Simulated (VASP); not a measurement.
# Ag (Fm-3m) in VASP: single point with r2SCAN+rVV10

Aim: the single point of Ag with r2SCAN+rVV10.

Program: VASP 6.6.1. These are calculated values, not measurements. Logs are shortened: lines on timing, memory, paths and dates and some standing lists are left out, and cuts for length are marked.

## 1. The cell of the first run

The structure is cubic, space group Fm-3m (No. 225). The conventional cell has a = 4.076 Å, b = 4.076 Å, c = 4.076 Å, α = 90.00°, β = 90.00°, γ = 90.00°. Ag (site symmetry m-3m) has 12 Ag at 2.88 Å within 3.8 Å.

## 2. Single point, r2SCAN+rVV10

The input, POSCAR:

```
Ag
1.0
    0.0000000000      2.0381266384      2.0381266384
    2.0381266384      0.0000000000      2.0381266384
    2.0381266384      2.0381266384      0.0000000000
Ag
1
Direct
    0.0000000000      0.0000000000      0.0000000000
```

The input, INCAR.step1:

```
PREC = Accurate ; ENCUT = 550
ISMEAR = 0 ; SIGMA = 0.1
LREAL = F ; LASPH = T
NELM = 120 ; NBANDS = 12
GGA = PE ; ALGO = Normal
EDIFF = 1E-5 ; LWAVE = T
LCHARG = F ; GGA_COMPAT = F
```

The input, INCAR.step2:

```
PREC = Accurate ; ENCUT = 550
EDIFF = 1E-6 ; ISMEAR = 0
SIGMA = 0.1 ; LREAL = F
LASPH = T ; NELM = 120
ALGO = Normal ; ISIF = 2
LWAVE = F ; LCHARG = F
METAGGA = R2SCAN ; LMIXTAU = T
LUSE_VDW = T ; IVDW_NL = 2
BPARAM = 11.95 ; CPARAM = 0.0093
NBANDS = 12 ; ISTART = 1
GGA_COMPAT = F
```

The input, KPOINTS:

```
Automatic mesh
0
Gamma
  18 18 18
```

Potentials or basis: VASP PAW PBE potentials, release 64 (Ag).

Started as:

```
$ cat potpaw_PBE.64/Ag/POTCAR > POTCAR
$ cp INCAR.step1 INCAR
$ mpirun -np 1 vasp_std > vasp.out
$ cp INCAR.step2 INCAR
$ mpirun -np 1 vasp_std > vasp.out
```

OUTCAR:

```text
PREC = Accurate
   ENCUT = 550
   EDIFF = 1E-6
   ISMEAR = 0
   LREAL = F
   LASPH = T
   NELM = 120
   ISIF = 2
   METAGGA = R2SCAN
   IVDW_NL = 2
   BPARAM = 11.95
   ISTART = 1

 ion  position               nearest neighbor table
   1  0.000  0.000  0.000-

  LATTYP: Found a face centered cubic cell.
 ALAT       =     4.0762532768

  Lattice vectors:

 A1 = (   0.0000000000,   2.0381266384,   2.0381266384)
 A2 = (   2.0381266384,   0.0000000000,   2.0381266384)
 A3 = (   2.0381266384,   2.0381266384,   0.0000000000)

Analysis of symmetry for initial positions (statically):
=====================================================================
 Subroutine PRICEL returns:
 Original cell was already a primitive cell.

 Routine SETGRP: Setting up the symmetry group for a
 face centered cubic supercell.

 Subroutine GETGRP returns: Found 48 space group operations
 (whereof 48 operations were pure point group operations)
 out of a pool of 48 trial point group operations.

The static configuration has the point symmetry O_h .

Analysis of symmetry for dynamics (positions and initial velocities):
=====================================================================
 Subroutine PRICEL returns:
 Original cell was already a primitive cell.

 Routine SETGRP: Setting up the symmetry group for a
 face centered cubic supercell.

 Subroutine GETGRP returns: Found 48 space group operations
 (whereof 48 operations were pure point group operations)
 out of a pool of 48 trial point group operations.

The dynamic configuration has the point symmetry O_h .

 Subroutine INISYM returns: Found 48 space group operations
 (whereof 48 operations are pure point group operations),
 and found     1 'primitive' translations

----------------------------------------------------------------------------------------

                                     Primitive cell

  volume of cell :      16.9326

  direct lattice vectors                    reciprocal lattice vectors
     0.000000000  2.038126638  2.038126638    -0.245323323  0.245323323  0.245323323
     2.038126638  0.000000000  2.038126638     0.245323323 -0.245323323  0.245323323
     2.038126638  2.038126638  0.000000000     0.245323323  0.245323323 -0.245323323

  length of vectors
     2.882346334  2.882346334  2.882346334     0.424912460  0.424912460  0.424912460

  position of ions in fractional coordinates (direct lattice)
     0.000000000  0.000000000  0.000000000

  ion indices of the primitive-cell ions
   primitive index   ion index
                 1           1

----------------------------------------------------------------------------------------

 KPOINTS: Automatic mesh

Automatic generation of k-mesh.
 Grid dimensions read from file:
 generate k-points for:   18   18   18

 Generating k-lattice:

  Cartesian coordinates                     Fractional coordinates (reciprocal lattice)
    -0.013629074  0.013629074  0.013629074     0.055555556  0.000000000  0.000000000
     0.013629074 -0.013629074  0.013629074     0.000000000  0.055555556  0.000000000
     0.013629074  0.013629074 -0.013629074     0.000000000  0.000000000  0.055555556

  Length of vectors
     0.023606248  0.023606248  0.023606248

  Shift w.r.t. Gamma in fractional coordinates (k-lattice)
     0.000000000  0.000000000  0.000000000

 Subroutine IBZKPT returns following result:
 ===========================================

 Found    195 irreducible k-points:

 Following reciprocal coordinates:
            Coordinates               Weight
  0.000000  0.000000  0.000000      1.000000
  0.055556  0.000000  0.000000      8.000000
  0.111111  0.000000  0.000000      8.000000
  0.166667  0.000000  0.000000      8.000000
  0.222222  0.000000  0.000000      8.000000
  0.277778  0.000000  0.000000      8.000000
[... 16 lines left out ...]
 -0.277778  0.055556  0.000000     24.000000
 -0.222222  0.055556  0.000000     24.000000
 [... further k-points ...]
   k-points           NKPTS =    195   k-points in BZ     NKDIM =    195   number of bands    NBANDS=     12
   number of dos      NEDOS =    301   number of ions     NIONS =      1
   total plane-waves  NPLWV =  13824
   dimension x,y,z NGX =    24 NGY =   24 NGZ =   24
   dimension x,y,z NGXF=    48 NGYF=   48 NGZF=   48
   ions per type =               1
   NGX,Y,Z   is equivalent  to a cutoff of  13.84, 13.84, 13.84 a.u.
   NGXF,Y,Z  is equivalent  to a cutoff of  27.69, 27.69, 27.69 a.u.
 SYSTEM =  unknown system
   PREC   = accura    normal or accurate (medium, high low for compatibility)
   ISTART =      1    job   : 0-new  1-cont  2-samecut
   ICHARG =      0    charge: 1-file 2-atom 10-const
   ISPIN  =      1    spin polarized calculation?
   LNONCOLLINEAR =      F non collinear calculations
   LSORBIT =      F    spin-orbit coupling
   LASPH  =      T    aspherical Exc in radial PAW
   ENCUT  =  550.0 eV  40.42 Ry    6.36 a.u.   5.51  5.51  5.51*2*pi/ulx,y,z
   NELM   =    120;   NELMIN=  2; NELMDL=  0     # of ELM steps
   EDIFF  = 0.1E-05   stopping-criterion for ELM
   LREAL  =      F    real-space projection
   EDIFFG = 0.1E-04   stopping-criterion for IOM
   NSW    =      0    number of steps for IOM
   IBRION =     -1    ionic relax: 0-MD 1-quasi-New 2-CG
   NFREE  =      0    steps in history (QN), initial steepest desc. (CG)
   ISIF   =      2    stress and relaxation
   ISYM   =      2    0-nonsym 1-usesym 2-fastsym
   POTIM  = 0.5000    time-step for ionic-motion
   TEBEG  =    0.0;   TEEND  =   0.0 temperature during run
   PSTRESS=    0.0 pullay stress
   NELECT =      11.0000    total number of electrons
   NUPDOWN=      -1.0000    fix difference up-down
   EMIN   =  10.00;   EMAX   =-10.00  energy-range for DOS
   EFERMI =   0.00;   METHOD = LEGACY
   ISMEAR =     0;   SIGMA  =   0.10  broadening in eV -4-tet -1-fermi 0-gaus
   EFERMI_NEDOS =   21; number of points for ismear=-14 and -15
   IALGO  =     38    algorithm
   IMIX   =      4    mixing-type and parameters
     AMIX     =   0.40;   BMIX     =  1.00
     AMIX_MAG =   1.60;   BMIX_MAG =  1.00
  volume/ion in A,a.u.               =      16.93       114.27
  Fermi-wavevector in a.u.,A,eV,Ry     =   1.417853  2.679354 27.351892  2.010307
  Thomas-Fermi vector in A             =   2.539040
   LORBIT       =      0    0 simple, 1 ext, 2 COOP (PROOUT), +10 PAW based schemes
   METAGGA = R2SCAN    functional components
   LHFCALC =     F    Hartree Fock is set to
   AEXX    =    0.0000 exact exchange contribution
   IVDW_NL    =     2    kernel type
   BPARAM     =11.9500
   IVDW    =     0    specifies the selected vdW correction
   LEPSILON=     F    determine dielectric tensor
   LRPA    =     F    only Hartree local field effects (RPA)
 non-spin polarized calculation
 Gauss-broadening in eV      SIGMA  =   0.10
  energy-cutoff  :      550.00
  volume of cell :       16.93
 maximum number of plane-waves:       531
 NGX is ok and might be reduce to    24

 number of electron      10.9999999 magnetization

 Free energy of the ion-electron system (eV)
  ---------------------------------------------------
  ext. energy  EPLUGINS =         0.00000000
  ---------------------------------------------------
  free energy    TOTEN  =       -21.03826565 eV

  energy without entropy =      -21.03731039  energy(sigma->0) =      -21.03778802

 E-fermi :   8.4589     XC(G=0): -13.0560

 val. band max:        8.4241568430   @ k =   0.5000   0.1667   0.0556
 cond. band min:       8.5969119856   @ k =   0.5000   0.3333   0.1111
 fundamental gap:      0.1727551426
 Fermi energy:         8.4589180535

 k-point     1 :       0.0000    0.0000    0.0000
  band No.  band energies     occupation
      1       0.4701      2.00000
      2       3.3508      2.00000
      3       3.3508      2.00000
      4       3.3508      2.00000
      5       4.4117      2.00000
      6       4.4117      2.00000
      7      25.1575      0.00000
      8      28.9316      0.00000
      9      28.9316      0.00000
     10      28.9316      0.00000
     11      33.8965      0.00000
     12      35.0056      0.00000

 k-point     2 :       0.0556    0.0000    0.0000
  band No.  band energies     occupation
      1       0.5707      2.00000
      2       3.3276      2.00000
      3       3.3789      2.00000
      4       3.3789      2.00000
      5       4.4008      2.00000
      6       4.4008      2.00000
      7      25.1768      0.00000
      8      28.0511      0.00000
      9      28.9710      0.00000
     10      28.9710      0.00000
     11      34.0101      0.00000
     12      34.8991      0.00000

 k-point     3 :       0.1111    0.0000    0.0000
  band No.  band energies     occupation
      1       0.8603      2.00000
      2       3.2748      2.00000
      3       3.4517      2.00000
      4       3.4517      2.00000
      5       4.3798      2.00000
      6       4.3798      2.00000
      7      24.9185      0.00000
      8      26.5832      0.00000
      9      29.0661      0.00000
     10      29.0661      0.00000
     11      33.1590      0.00000
     12      34.5183      0.00000
[... 286 lines left out ...]
 k-point    23 :      -0.2778    0.0556    0.0000
  band No.  band energies     occupation
      1       1.9727      2.00000
      2       3.4856      2.00000
      3       3.5468      2.00000
      4       4.0870      2.00000
      5       4.5655      2.00000
      6       5.1259      2.00000
      7      18.3125      0.00000
      8      25.0735      0.00000
      9      27.3715      0.00000
     10      29.9070      0.00000
     11      31.6716      0.00000
     12      31.8562      0.00000

 k-point    24 :      -0.2222    0.0556    0.0000
  band No.  band energies     occupation
      1       1.8754      2.00000
      2       3.3977      2.00000
      3       3.6016      2.00000
      4       3.6437      2.00000
      5       4.3660      2.00000
      6       4.7564      2.00000
      7      20.5395      0.00000
      8      25.3905      0.00000
      9      27.9226      0.00000
     10      30.5827      0.00000
     11      31.1709      0.00000
     12      32.1918      0.00000

 [... further k-points ...]
[... 5 lines left out ...]
  --------------------------------------------------------------------------------------
  -------------------------------------------------------------------------------------
  Total        0.0502366      0.0502366      0.0502366      0.0000000     -0.0000000     -0.0000000
  in kB        4.7534365      4.7534365      4.7534365      0.0000000     -0.0000000     -0.0000000
  external PRESSURE =       4.7534365 kB  Pullay stress =       0.0000000 kB

 VOLUME and BASIS-vectors are now :
 -----------------------------------------------------------------------------
  energy-cutoff  :      550.00
  volume of cell :       16.93
      direct lattice vectors                 reciprocal lattice vectors
     0.000000000  2.038126638  2.038126638    -0.245323323  0.245323323  0.245323323
     2.038126638  0.000000000  2.038126638     0.245323323 -0.245323323  0.245323323
     2.038126638  2.038126638  0.000000000     0.245323323  0.245323323 -0.245323323

 POSITION                                       TOTAL-FORCE (eV/Angst)
 -----------------------------------------------------------------------------------
      0.00000      0.00000      0.00000        -0.000000     -0.000000     -0.000000
 -----------------------------------------------------------------------------------
    total drift:                               -0.000000      0.000000      0.000000

  FREE ENERGIE OF THE ION-ELECTRON SYSTEM (eV)
  ---------------------------------------------------
  free  energy   TOTEN  =       -21.0382656462 eV

  energy  without entropy=      -21.0373103912  energy(sigma->0) =      -21.03778802
```

Run time: 2.7 min. Hardware: 1 thread of Intel Xeon 8481C, shared host; peak memory 0.24 GiB.

Results:

```yaml
Free_energy: -21.0383 eV
Pressure: 0.5 GPa
Band_gap_on_the_k_mesh: zero (an odd number of electrons rules out a gap without spin polarisation)
```

Caveat: the PAW data sets were made with another functional, which shifts forces and pressure a little.

The gap in the log of VASP goes by the Fermi energy; the results here count the filled bands.